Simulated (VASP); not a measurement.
# SiH2C in VASP: single point with r2SCAN

Aim: the single point of SiH2C with r2SCAN.

All numbers are computed with VASP 6.6.1; they aren't measurements. Logs are shortened: lines on timing, memory, paths and dates and some standing lists are left out, and cuts for length are marked.

### 1 The cell of the first run

The cell holds a slab with vacuum, 4 atoms: a = 3.103 Å, b = 3.103 Å, c = 29.871 Å, α = 90.00°, β = 90.00°, γ = 120.00°.

### 2 Single point, r2SCAN

File POSCAR:

```
SiH2C
1.0
    3.1033194543      0.0000000000      0.0000000000
   -1.5516597271      2.6875534835      0.0000000000
    0.0000000000      0.0000000000     29.8706666640
C Si H
1 1 2
Direct
    0.3333333333      0.6666666667      0.3445854660
    0.6666666667      0.3333333333      0.3254938531
    0.3333333333      0.6666666667      0.3814438204
    0.6666666667      0.3333333333      0.2757154001
```

File INCAR.step1:

```
SYSTEM = SiH2C
ALGO = Normal
DIPOL = 0.5 0.5 0.332
EDIFF = 1E-5
ENCUT = 580
GGA = PE
GGA_COMPAT = .False.
IDIPOL = 3
ISMEAR = 0
LASPH = .True.
LCHARG = .False.
LDIPOL = .True.
LREAL = .False.
LWAVE = .True.
NBANDS = 13
NELM = 120
NELMDL = -8
PREC = Accurate
SIGMA = 0.01
```

File INCAR.step2:

```
SYSTEM = SiH2C
ALGO = Normal
DIPOL = 0.5 0.5 0.332
EDIFF = 1E-6
ENCUT = 580
GGA_COMPAT = .False.
IDIPOL = 3
ISIF = 2
ISMEAR = 0
ISTART = 1
LASPH = .True.
LCHARG = .True.
LDIPOL = .True.
LELF = .True.
LMIXTAU = .True.
LREAL = .False.
LVACPOTAV = .True.
LVHAR = .True.
LWAVE = .False.
METAGGA = R2SCAN
NBANDS = 13
NELM = 120
PREC = Accurate
SIGMA = 0.01
```

File KPOINTS:

```
k-points
0
Gamma
  12 12 1
  0 0 0
```

Potentials or basis: VASP PAW PBE potentials, release 64 (C, Si, H).

Launch:

```bash
$ cat potpaw_PBE.64/C/POTCAR potpaw_PBE.64/Si/POTCAR potpaw_PBE.64/H/POTCAR > POTCAR
$ cp INCAR.step1 INCAR
$ mpirun -np 1 vasp_std > vasp.out
$ cp INCAR.step2 INCAR
$ mpirun -np 1 vasp_std > vasp.out
```

OUTCAR:

```text
SYSTEM = SiH2C
   EDIFF = 1E-6
   ENCUT = 580
   ISIF = 2
   ISMEAR = 0
   ISTART = 1
   LASPH = .True.
   LREAL = .False.
   METAGGA = R2SCAN
   NELM = 120
   PREC = Accurate

 ion  position               nearest neighbor table
   1  0.333  0.667  0.345-   3 1.10   2 1.88   2 1.88   2 1.88
   2  0.667  0.333  0.325-   4 1.49   1 1.88   1 1.88   1 1.88
   3  0.333  0.667  0.381-   1 1.10
   4  0.667  0.333  0.276-   2 1.49

  LATTYP: Found a hexagonal cell.
 ALAT       =     3.1033194543
 C/A-ratio  =     9.6253921338

  Lattice vectors:

 A1 = (   3.1033194543,   0.0000000000,   0.0000000000)
 A2 = (  -1.5516597271,   2.6875534835,   0.0000000000)
 A3 = (   0.0000000000,   0.0000000000,  29.8706666640)

Analysis of symmetry for initial positions (statically):
=====================================================================
 Subroutine PRICEL returns:
 Original cell was already a primitive cell.

 Routine SETGRP: Setting up the symmetry group for a
 hexagonal supercell.

 Subroutine GETGRP returns: Found  6 space group operations
 (whereof  6 operations were pure point group operations)
 out of a pool of 24 trial point group operations.

The static configuration has the point symmetry C_3v.

Analysis of symmetry for dynamics (positions and initial velocities):
=====================================================================
 Subroutine PRICEL returns:
 Original cell was already a primitive cell.

 Routine SETGRP: Setting up the symmetry group for a
 hexagonal supercell.

 Subroutine GETGRP returns: Found  6 space group operations
 (whereof  6 operations were pure point group operations)
 out of a pool of 24 trial point group operations.

The dynamic configuration has the point symmetry C_3v.

 Subroutine INISYM returns: Found  6 space group operations
 (whereof  6 operations are pure point group operations),
 and found     1 'primitive' translations

----------------------------------------------------------------------------------------

                                     Primitive cell

  volume of cell :     249.1314

  direct lattice vectors                    reciprocal lattice vectors
     3.103319454  0.000000000  0.000000000     0.322235598  0.186042809  0.000000000
    -1.551659727  2.687553483  0.000000000     0.000000000  0.372085618  0.000000000
     0.000000000  0.000000000 29.870666664     0.000000000  0.000000000  0.033477659
[... 98 lines left out ...]
   EFERMI_NEDOS =   21; number of points for ismear=-14 and -15
   IALGO  =     38    algorithm
   IMIX   =      4    mixing-type and parameters
     AMIX     =   0.40;   BMIX     =  1.00
     AMIX_MAG =   1.60;   BMIX_MAG =  1.00
  volume/ion in A,a.u.               =      62.28       420.31
  Fermi-wavevector in a.u.,A,eV,Ry     =   0.560530  1.059248  4.274863  0.314194
  Thomas-Fermi vector in A             =   1.596442
   LORBIT       =      0    0 simple, 1 ext, 2 COOP (PROOUT), +10 PAW based schemes
   METAGGA = R2SCAN    functional components
   LHFCALC =     F    Hartree Fock is set to
   AEXX    =    0.0000 exact exchange contribution
   IVDW    =     0    specifies the selected vdW correction
   LEPSILON=     F    determine dielectric tensor
   LRPA    =     F    only Hartree local field effects (RPA)
 non-spin polarized calculation
 Gauss-broadening in eV      SIGMA  =   0.01
  energy-cutoff  :      580.00
  volume of cell :      249.13
 maximum number of plane-waves:      7972
   NGX = 13   NGY = 13   NGZ =117

 number of electron      10.0000002 magnetization

 dipolmoment           0.000000      0.000000     -0.084978 electrons x Angstroem

 Free energy of the ion-electron system (eV)
  ---------------------------------------------------
  ext. energy  EPLUGINS =         0.00000000
  ---------------------------------------------------
  free energy    TOTEN  =       -26.28401321 eV

  energy without entropy =      -26.28401321  energy(sigma->0) =      -26.28401321

 E-fermi :  -4.3339     XC(G=0):  -1.6592

 val. band max:       -4.3836670375   @ k =   0.0000   0.0000   0.0000
 cond. band min:       0.0447935757   @ k =   0.0000   0.0000   0.0000
 fundamental gap:      4.4284606132
 Fermi energy:        -4.3338589121

 k-point     1 :       0.0000    0.0000    0.0000
  band No.  band energies     occupation
      1     -18.5998      2.00000
      2     -11.7375      2.00000
      3      -6.8738      2.00000
      4      -4.3837      2.00000
      5      -4.3837      2.00000
      6       0.0448      0.00000
      7       0.5778      0.00000
      8       1.2522      0.00000
      9       1.9390      0.00000
     10       2.0592      0.00000
     11       2.3318      0.00000
     12       2.5328      0.00000
     13       3.3934      0.00000
[... 274 lines left out ...]
  band No.  band energies     occupation
      1     -15.5933      2.00000
      2     -11.3063      2.00000
      3      -9.0846      2.00000
      4      -8.4932      2.00000
      5      -6.6485      2.00000
      6       1.3885      0.00000
      7       3.4479      0.00000
      8       3.5818      0.00000
      9       5.9230      0.00000
     10       6.5829      0.00000
     11       6.6844      0.00000
     12       7.3328      0.00000
     13       7.4052      0.00000

------------------------ aborting loop because EDIFF is reached ----------------------------------------

 vacuum level on the upper side and lower side of the slab       (xc-potential included)        -0.626         0.624

  FORCE on cell =-STRESS in cart. coord.  units (eV):
  Direction    XX          YY          ZZ          XY          YZ          ZX
  --------------------------------------------------------------------------------------
  -------------------------------------------------------------------------------------
  Total       -0.0725984     -0.0725984     -0.0105967     -0.0000000      0.0000000      0.0000000
  in kB       -0.4668841     -0.4668841     -0.0681481     -0.0000000      0.0000000      0.0000000
  external PRESSURE =      -0.3339721 kB  Pullay stress =       0.0000000 kB

 VOLUME and BASIS-vectors are now :
 -----------------------------------------------------------------------------
  energy-cutoff  :      580.00
  volume of cell :      249.13
      direct lattice vectors                 reciprocal lattice vectors
     3.103319454  0.000000000  0.000000000     0.322235598  0.186042809  0.000000000
    -1.551659727  2.687553483  0.000000000     0.000000000  0.372085618  0.000000000
     0.000000000  0.000000000 29.870666664     0.000000000  0.000000000  0.033477659

 POSITION                                       TOTAL-FORCE (eV/Angst)
 -----------------------------------------------------------------------------------
     -0.00000      1.79170     10.29300        -0.000000      0.000000     -0.072948
      1.55166      0.89585      9.72272         0.000000      0.000000     -0.019680
     -0.00000      1.79170     11.39398         0.000000      0.000000      0.064614
      1.55166      0.89585      8.23580         0.000000     -0.000000      0.028014
 -----------------------------------------------------------------------------------
    total drift:                                0.000000      0.000000      0.000019

  FREE ENERGIE OF THE ION-ELECTRON SYSTEM (eV)
  ---------------------------------------------------
  free  energy   TOTEN  =       -26.2840132094 eV

  energy  without entropy=      -26.2840132094  energy(sigma->0) =      -26.28401321

 vacuum level on the upper side and lower side of the slab         0.281         2.125
```

OUTCAR.step1:

```text
SYSTEM = SiH2C
   EDIFF = 1E-5
   ENCUT = 580
   GGA = PE
   ISMEAR = 0
   LASPH = .True.
   LREAL = .False.
   NELM = 120
   NELMDL = -8
   PREC = Accurate
[... 529 lines left out ...]
     -0.00000      1.79170     11.39398         0.000000      0.000000      0.213487
      1.55166      0.89585      8.23580         0.000000     -0.000000     -0.158792
 -----------------------------------------------------------------------------------
    total drift:                                0.000000     -0.000000     -0.000039

  FREE ENERGIE OF THE ION-ELECTRON SYSTEM (eV)
  ---------------------------------------------------
  free  energy   TOTEN  =       -21.9317286215 eV

  energy  without entropy=      -21.9317286215  energy(sigma->0) =      -21.93172862

 vacuum level on the upper side and lower side of the slab         0.293         2.096
```

OSZICAR.step1:

```text
N       E                     dE             d eps       ncg     rms          rms(c)
DAV:   1     0.663403282923E+02    0.66340E+02   -0.32959E+03   494   0.552E+02
DAV:   2    -0.146665397995E+02   -0.81007E+02   -0.71135E+02   792   0.108E+02
DAV:   3    -0.243037120095E+02   -0.96372E+01   -0.95769E+01   659   0.465E+01
[... 16 lines left out ...]
DAV:  20    -0.219316479755E+02   -0.21245E-03   -0.30200E-05   572   0.207E-02    0.247E-03
DAV:  21    -0.219316792281E+02   -0.31253E-04   -0.19313E-06   681   0.687E-03    0.122E-03
DAV:  22    -0.219317103276E+02   -0.31100E-04   -0.19999E-06   544   0.456E-03    0.689E-04
DAV:  23    -0.219317216050E+02   -0.11277E-04   -0.41689E-07   623   0.190E-03    0.365E-04
DAV:  24    -0.219317286215E+02   -0.70165E-05   -0.16862E-07   578   0.131E-03
   1 F= -.21931729E+02 E0= -.21931729E+02  d E =-.132823E-37
```

It took 8.5 min on 1 thread of Intel Xeon 8481C, shared host; peak memory 0.44 GiB.

Results:

```
Free energy                            : -26.2840 eV
Largest force                          : 0.073 eV/Å
Band gap on the k mesh                 : 4.43 eV
Ionisation potential of the upper face : 4.66 eV
```

Forces in eV/Å, atoms in the order of the input:
```
C    0.000  0.000 -0.073
Si   0.000  0.000 -0.020
H    0.000  0.000  0.065
H    0.000  0.000  0.028
```

Levels at points of the mesh, in eV from the valence-band top:
| k point | band 3 | band 4 | band 5 | band 6 | band 7 | band 8 |
| --- | --- | --- | --- | --- | --- | --- |
| (0.00, 0.00, 0.00) | -2.49 | 0.00 | 0.00 | 4.43 | 4.96 | 5.64 |
| (0.50, 0.00, 0.00) | -4.67 | -2.37 | -1.69 | 4.56 | 6.72 | 7.67 |

Caveat: the PAW data sets were made with another functional, which shifts forces and pressure a little.
